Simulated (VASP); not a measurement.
# AlAs in VASP: single point with PBE+D3(BJ)

Aim: the single point of AlAs with PBE+D3(BJ).

Everything below comes from runs of VASP 6.6.1. Logs are shortened: lines on timing, memory, paths and dates and some standing lists are left out, and cuts for length are marked.

### 1 The cell of the first run

The cell holds a slab with vacuum, 4 atoms: a = 4.038 Å, b = 4.038 Å, c = 18.417 Å, α = 90.00°, β = 90.00°, γ = 120.00°.

### 2 Single point, PBE+D3(BJ)

Input file INCAR:

```
  PREC = Accurate
  ENCUT = 400
  EDIFF = 1E-6
  ISMEAR = -4
  SIGMA = 0.05
  LREAL = F
  LASPH = T
  NELM = 120
  ALGO = Normal
  ISIF = 2
  LWAVE = F
  LCHARG = T
  LDIPOL = T
  IDIPOL = 3
  DIPOL = 0.5 0.5 0.339
  GGA = PE
  IVDW = 12
  LELF = T
  LVHAR = T
  LVACPOTAV = T
  NBANDS = 16
  GGA_COMPAT = F
  NELMDL = -8
```

Input file KPOINTS:

```
regular mesh
0
Gamma
  9 9 1
```

Input file POSCAR:

```
AlAs
1.0
    4.0381638297      0.0000000000      0.0000000000
   -2.0190819148      3.4971524611      0.0000000000
    0.0000000000      0.0000000000     18.4172773816
Al As
2 2
Direct
    0.3333333333      0.6666666667      0.2898886938
    0.6666666667      0.3333333333      0.3873001645
    0.6666666667      0.3333333333      0.2443357890
    0.3333333333      0.6666666667      0.4328506591
```

Potentials or basis: VASP PAW PBE potentials, release 64 (Al, As).

On the command line:

```sh
$ cat potpaw_PBE.64/Al/POTCAR potpaw_PBE.64/As/POTCAR > POTCAR
$ mpirun -np 1 vasp_std > vasp.out
```

OUTCAR:

```text
PREC = Accurate
   ENCUT = 400
   EDIFF = 1E-6
   ISMEAR = -4
   LREAL = F
   LASPH = T
   NELM = 120
   ISIF = 2
   GGA = PE
   IVDW = 12
   NELMDL = -8
 IVDW          = 12

 ion  position               nearest neighbor table
   1  0.333  0.667  0.290-   3 2.48   3 2.48   3 2.48   4 2.63   2 2.94   2 2.94   2 2.94
   2  0.667  0.333  0.387-   4 2.48   4 2.48   4 2.48   3 2.63   1 2.94   1 2.94   1 2.94
   3  0.667  0.333  0.244-   1 2.48   1 2.48   1 2.48   2 2.63
   4  0.333  0.667  0.433-   2 2.48   2 2.48   2 2.48   1 2.63

  LATTYP: Found a hexagonal cell.
 ALAT       =     4.0381638297
 C/A-ratio  =     4.5608049000

  Lattice vectors:

 A1 = (   4.0381638297,   0.0000000000,   0.0000000000)
 A2 = (  -2.0190819148,   3.4971524611,   0.0000000000)
 A3 = (   0.0000000000,   0.0000000000,  18.4172773816)

Analysis of symmetry for initial positions (statically):
=====================================================================
 Subroutine PRICEL returns:
 Original cell was already a primitive cell.

 Routine SETGRP: Setting up the symmetry group for a
 hexagonal supercell.

 Subroutine GETGRP returns: Found 12 space group operations
 (whereof  6 operations were pure point group operations)
 out of a pool of 24 trial point group operations.

The static configuration has the point symmetry C_3v.
 The point group associated with its full space group is D_3d.

Analysis of symmetry for dynamics (positions and initial velocities):
=====================================================================
 Subroutine PRICEL returns:
 Original cell was already a primitive cell.

 Routine SETGRP: Setting up the symmetry group for a
 hexagonal supercell.

 Subroutine GETGRP returns: Found 12 space group operations
 (whereof  6 operations were pure point group operations)
 out of a pool of 24 trial point group operations.

The dynamic configuration has the point symmetry C_3v.
 The point group associated with its full space group is D_3d.

 Subroutine INISYM returns: Found 12 space group operations
 (whereof  6 operations are pure point group operations),
 and found     1 'primitive' translations

----------------------------------------------------------------------------------------

                                     Primitive cell

  volume of cell :     260.0902

  direct lattice vectors                    reciprocal lattice vectors
     4.038163830  0.000000000  0.000000000     0.247637303  0.142973464  0.000000000
    -2.019081915  3.497152461  0.000000000     0.000000000  0.285946927  0.000000000
     0.000000000  0.000000000 18.417277382     0.000000000  0.000000000  0.054296842

  length of vectors
     4.038163830  4.038163830 18.417277382     0.285946927  0.285946927  0.054296842

  position of ions in fractional coordinates (direct lattice)
     0.333333333  0.666666667  0.289888694
     0.666666667  0.333333333  0.387300164
     0.666666667  0.333333333  0.244335789
     0.333333333  0.666666667  0.432850659

  ion indices of the primitive-cell ions
   primitive index   ion index
                 1           1
                 2           2
                 3           3
                 4           4

----------------------------------------------------------------------------------------

 KPOINTS: regular mesh

Automatic generation of k-mesh.
 Grid dimensions read from file:
 generate k-points for:    9    9    1

 Generating k-lattice:

  Cartesian coordinates                     Fractional coordinates (reciprocal lattice)
     0.027515256  0.015885940  0.000000000     0.111111111  0.000000000  0.000000000
     0.000000000  0.031771881  0.000000000     0.000000000  0.111111111  0.000000000
     0.000000000  0.000000000  0.054296842     0.000000000  0.000000000  1.000000000

  Length of vectors
     0.031771881  0.031771881  0.054296842

  Shift w.r.t. Gamma in fractional coordinates (k-lattice)
     0.000000000  0.000000000  0.000000000

 TETIRR: Found     43 inequivalent tetrahedra from      486

 Subroutine IBZKPT returns following result:
 ===========================================

 Found     12 irreducible k-points:

 Following reciprocal coordinates:
            Coordinates               Weight
  0.000000  0.000000  0.000000      1.000000
  0.111111  0.000000  0.000000      6.000000
  0.222222  0.000000  0.000000      6.000000
  0.333333 -0.000000  0.000000      6.000000
  0.444444  0.000000  0.000000      6.000000
  0.111111  0.111111  0.000000      6.000000
  0.222222  0.111111  0.000000     12.000000
  0.333333  0.111111  0.000000     12.000000
  0.444444  0.111111  0.000000      6.000000
  0.222222  0.222222  0.000000      6.000000
  0.333333  0.222222  0.000000     12.000000
  0.333333  0.333333  0.000000      2.000000
   k-points           NKPTS =     12   k-points in BZ     NKDIM =     12   number of bands    NBANDS=     16
   number of dos      NEDOS =    301   number of ions     NIONS =      4
   total plane-waves  NPLWV =  94080
   dimension x,y,z NGX =    28 NGY =   28 NGZ =  120
   dimension x,y,z NGXF=    56 NGYF=   56 NGZF=  240
   ions per type =               2   2
   NGX,Y,Z   is equivalent  to a cutoff of  11.53, 11.53, 10.83 a.u.
   NGXF,Y,Z  is equivalent  to a cutoff of  23.05, 23.05, 21.66 a.u.
 SYSTEM =  unknown system
   PREC   = accura    normal or accurate (medium, high low for compatibility)
   ISTART =      0    job   : 0-new  1-cont  2-samecut
   ICHARG =      2    charge: 1-file 2-atom 10-const
   ISPIN  =      1    spin polarized calculation?
   LNONCOLLINEAR =      F non collinear calculations
   LSORBIT =      F    spin-orbit coupling
   LASPH  =      T    aspherical Exc in radial PAW
   ENCUT  =  400.0 eV  29.40 Ry    5.42 a.u.   6.59  6.59 30.03*2*pi/ulx,y,z
   NELM   =    120;   NELMIN=  2; NELMDL= -8     # of ELM steps
   EDIFF  = 0.1E-05   stopping-criterion for ELM
   LREAL  =      F    real-space projection
   EDIFFG = 0.1E-04   stopping-criterion for IOM
   NSW    =      0    number of steps for IOM
   IBRION =     -1    ionic relax: 0-MD 1-quasi-New 2-CG
   NFREE  =      0    steps in history (QN), initial steepest desc. (CG)
   ISIF   =      2    stress and relaxation
   ISYM   =      2    0-nonsym 1-usesym 2-fastsym
   POTIM  = 0.5000    time-step for ionic-motion
   TEBEG  =    0.0;   TEEND  =   0.0 temperature during run
   PSTRESS=    0.0 pullay stress
   NELECT =      16.0000    total number of electrons
   NUPDOWN=      -1.0000    fix difference up-down
   EMIN   =  10.00;   EMAX   =-10.00  energy-range for DOS
   EFERMI =   0.00;   METHOD = LEGACY
   ISMEAR =    -4;   SIGMA  =   0.05  broadening in eV -4-tet -1-fermi 0-gaus
   EFERMI_NEDOS =   21; number of points for ismear=-14 and -15
   IALGO  =     38    algorithm
   IMIX   =      4    mixing-type and parameters
     AMIX     =   0.40;   BMIX     =  1.00
     AMIX_MAG =   1.60;   BMIX_MAG =  1.00
  volume/ion in A,a.u.               =      65.02       438.79
  Fermi-wavevector in a.u.,A,eV,Ry     =   0.646259  1.221253  5.682489  0.417651
  Thomas-Fermi vector in A             =   1.714184
   LORBIT       =      0    0 simple, 1 ext, 2 COOP (PROOUT), +10 PAW based schemes
   GGA     = PE    functional components
   LHFCALC =     F    Hartree Fock is set to
   AEXX    =    0.0000 exact exchange contribution
   IVDW    =    12    specifies the selected vdW correction
   LEPSILON=     F    determine dielectric tensor
   LRPA    =     F    only Hartree local field effects (RPA)
 non-spin polarized calculation
 Fermi weights with tetrahedron method witout Bloechl corrections
  energy-cutoff  :      400.00
  volume of cell :      260.09
 maximum number of plane-waves:      4789
 NGX is ok and might be reduce to    28
   NGX = 13   NGY = 13   NGZ = 61

 dipolmoment           0.000000      0.000000     -0.000002 electrons x Angstroem

 number of electron      16.0000000 magnetization

 dipolmoment           0.000000      0.000000      0.000256 electrons x Angstroem

 Free energy of the ion-electron system (eV)
  ---------------------------------------------------
  ext. energy  EPLUGINS =         0.00000000
  ---------------------------------------------------
  free energy    TOTEN  =       -18.14798105 eV

  energy without entropy =      -18.14798105  energy(sigma->0) =      -18.14798105

 E-fermi :  -2.1661     XC(G=0):  -3.7373

 val. band max:       -2.1788879914   @ k =   0.0000   0.0000   0.0000
 cond. band min:      -0.8783307129   @ k =   0.4444   0.0000   0.0000
 fundamental gap:      1.3005572785
 Fermi energy:        -2.1660841233

 k-point     1 :       0.0000    0.0000    0.0000
  band No.  band energies     occupation
      1     -13.9373      2.00000
      2     -12.6999      2.00000
      3      -6.6187      2.00000
      4      -3.2107      2.00000
      5      -3.2107      2.00000
      6      -2.9374      2.00000
[... 8 lines left out ...]
     15       2.7558      0.00000
     16       2.9075      0.00000

 k-point     2 :       0.1111    0.0000    0.0000
  band No.  band energies     occupation
      1     -13.8302      2.00000
      2     -12.6204      2.00000
      3      -6.5477      2.00000
      4      -4.2852      2.00000
      5      -3.4258      2.00000
      6      -3.0059      2.00000
[... 8 lines left out ...]
     15       2.9826      0.00000
     16       3.2161      0.00000

 k-point     3 :       0.2222    0.0000    0.0000
  band No.  band energies     occupation
      1     -13.5241      2.00000
      2     -12.4099      2.00000
      3      -6.4274      2.00000
      4      -5.7429      2.00000
      5      -4.2000      2.00000
      6      -3.8539      2.00000
[... 8 lines left out ...]
     15       3.4800      0.00000
     16       3.6763      0.00000
[... 134 lines left out ...]
 k-point    11 :       0.3333    0.2222    0.0000
  band No.  band energies     occupation
      1     -12.4412      2.00000
      2     -12.0408      2.00000
      3      -7.3720      2.00000
      4      -7.0902      2.00000
      5      -5.7929      2.00000
      6      -4.3856      2.00000
[... 8 lines left out ...]
     15       4.9589      0.00000
     16       5.4073      0.00000

 k-point    12 :       0.3333    0.3333    0.0000
  band No.  band energies     occupation
      1     -12.1647      2.00000
      2     -12.1636      2.00000
      3      -7.2235      2.00000
      4      -7.2228      2.00000
      5      -6.2354      2.00000
      6      -4.6335      2.00000
[... 8 lines left out ...]
     15       5.1086      0.00000
     16       5.6042      0.00000

------------------------ aborting loop because EDIFF is reached ----------------------------------------

 Edisp (eV)   -0.89774

 E8    (eV) :    -0.4124

  FORCE on cell =-STRESS in cart. coord.  units (eV):
  Direction    XX          YY          ZZ          XY          YZ          ZX
  --------------------------------------------------------------------------------------
  -------------------------------------------------------------------------------------
  Total      -0.84349    -0.84349     0.09218    -0.00000    -0.00000     0.00000
  in kB      -5.19600    -5.19600     0.56785    -0.00000    -0.00000     0.00000
  external pressure =       -3.27 kB  Pullay stress =        0.00 kB

 VOLUME and BASIS-vectors are now :
 -----------------------------------------------------------------------------
  energy-cutoff  :      400.00
  volume of cell :      260.09
      direct lattice vectors                 reciprocal lattice vectors
     4.038163830  0.000000000  0.000000000     0.247637303  0.142973464  0.000000000
    -2.019081915  3.497152461  0.000000000     0.000000000  0.285946927  0.000000000
     0.000000000  0.000000000 18.417277382     0.000000000  0.000000000  0.054296842

 POSITION                                       TOTAL-FORCE (eV/Angst)
 -----------------------------------------------------------------------------------
     -0.00000      2.33143      5.33896         0.000000     -0.000000      0.002037
      2.01908      1.16572      7.13301        -0.000000      0.000000     -0.002037
      2.01908      1.16572      4.50000        -0.000000      0.000000     -0.034871
     -0.00000      2.33143      7.97193         0.000000     -0.000000      0.034871
 -----------------------------------------------------------------------------------
    total drift:                               -0.000000     -0.000000      0.017740

  FREE ENERGIE OF THE ION-ELECTRON SYSTEM (eV)
  ---------------------------------------------------
  free  energy   TOTEN  =       -19.0457222143 eV

  energy  without entropy=      -19.0457222143  energy(sigma->0) =      -19.04572221

 vacuum level on the upper side and lower side of the slab         3.219         3.216
```

Run time: 63 s. Hardware: 1 thread of Intel Xeon 8481C, shared host; peak memory 0.3 GiB.

What came out:

| Property | Result |
| --- | --- |
| Free energy | -19.0457 eV |
| Largest force | 0.035 eV/Å |
| Band gap on the k mesh | 1.30 eV (least direct gap 1.31 eV) |
| Dispersion energy per atom | -0.224 eV |

Forces in eV/Å, atoms in the order of the input:
```
Al   0.000  0.000  0.002
Al   0.000  0.000 -0.002
As   0.000  0.000 -0.035
As   0.000  0.000  0.035
```
